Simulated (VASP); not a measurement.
## CH3: relaxation of the atoms with PBE+D3(BJ)

System: CH3, in a box.

```xyz
4
Lattice="15.0000 0.0000 0.0000 0.0000 15.5000 0.0000 0.0000 0.0000 16.0000" Properties=species:S:1:pos:R:3 pbc="T T T"
C     7.5223    7.7330    7.7327
H     8.4926    7.7625    8.0700
H     7.0125    8.6170    8.1224
H     6.9726    6.8874    8.0749
```

| Property | Result |
| --- | --- |
| Program | VASP 6.6.1 |
| Task | relaxation of the atoms |
| Functional | PBE |
| Dispersion | D3(BJ) |
| Potentials or basis | VASP PAW PBE potentials, release 64 (C, H) |
| Cutoff | 520 eV |
| k mesh | 1 × 1 × 1 |
| Occupations | gaussian, width 0.005 eV |
| Spin | collinear spin |
| Starting moments | [1.0, 0.0, 0.0, 0.0] μB |
| Dipole correction | no |
| Further INCAR settings | ALGO = Normal; EDIFF = 1e-06; ISYM = 0; IBRION = 2; EDIFFG = -0.01; NSW = 100 |

The energy gained by relaxing is 105.0 meV/atom, the ionic steps are 20 and the largest force after relaxing is 0.006 eV/Å. The gap between the frontier levels is 2.52 eV. The net moment is 1.00 μB per cell. The site moments are C +0.48; H -0.01 μB, the valence electrons inside the program's atomic spheres are C 2.51; H 0.69 and the dispersion energy per atom is -0.006 eV.

Forces on the atoms (eV/Å):
```
C   -0.002  0.002  0.006
H   -0.004  0.000 -0.002
H    0.003 -0.005 -0.002
H    0.003  0.003 -0.002
```

The path:
| step | energy change (eV) | largest force (eV/Å) | pressure (GPa) |
| --- | --- | --- | --- |
| 1 | 0.0000 | 2.7866 | 0.06 |
| 2 | 0.1638 | 5.9837 | -0.01 |
| 3 | -0.1447 | 1.8967 | 0.02 |
| 4 | -0.3101 | 1.2526 | -0.03 |
| 5 | -0.3108 | 1.2450 | -0.04 |
| 6 | -0.3965 | 0.7556 | -0.01 |
| 7 | -0.4030 | 1.0916 | 0.00 |
| 8 | -0.3499 | 2.9111 | 0.01 |
| 9 | -0.4174 | 0.1664 | 0.00 |
| 10 | -0.4190 | 0.1150 | 0.00 |
| 11 | -0.4194 | 0.1020 | -0.01 |
| 12 | -0.4198 | 0.1732 | 0.00 |
| 13 | -0.4199 | 0.1163 | 0.00 |
| 14 | -0.4199 | 0.1330 | 0.00 |
| 15 | -0.4201 | 0.0154 | 0.00 |
| 16 | -0.4201 | 0.0153 | 0.00 |
| 17 | -0.4201 | 0.0173 | 0.00 |
| 18 | -0.4201 | 0.0152 | 0.00 |
| 19 | -0.4201 | 0.0141 | 0.00 |
| 20 | -0.4201 | 0.0065 | 0.00 |

Final structure:
```cif
data_structure
_symmetry_space_group_name_H-M 'P 1'
_symmetry_Int_Tables_number 1
_cell_length_a 15.0000
_cell_length_b 15.5000
_cell_length_c 16.0000
_cell_angle_alpha 90.000
_cell_angle_beta 90.000
_cell_angle_gamma 90.000
_cell_volume 3720.00
loop_
_atom_site_label
_atom_site_type_symbol
_atom_site_fract_x
_atom_site_fract_y
_atom_site_fract_z
_atom_site_occupancy
C1 C 0.50000 0.50000 0.49989 1
H1 H 0.57242 0.49946 0.49913 1
H2 H 0.46429 0.56095 0.50192 1
H3 H 0.46328 0.43959 0.49906 1
```

Levels at points of the mesh, in eV from the valence-band top:
Spin up:
| k point | band 2 | band 3 | band 4 | band 5 | band 6 | band 7 |
| --- | --- | --- | --- | --- | --- | --- |
| (0.00, 0.00, 0.00) | -4.79 | -4.78 | 0.00 | 4.92 | 5.62 | 5.81 |
Spin down:
```
           k point  band 1  band 2  band 3  band 4  band 5  band 6  band 7
(0.00, 0.00, 0.00)  -10.50   -4.52   -4.52    2.52    5.14    5.67    5.89
```

Run time: 2.5 h on 1 thread of Intel(R) Xeon(R) Platinum 8259CL CPU @ 2.50GHz (Skylake/Cascade Lake), with other jobs on the host, peak memory 3.5 GiB.
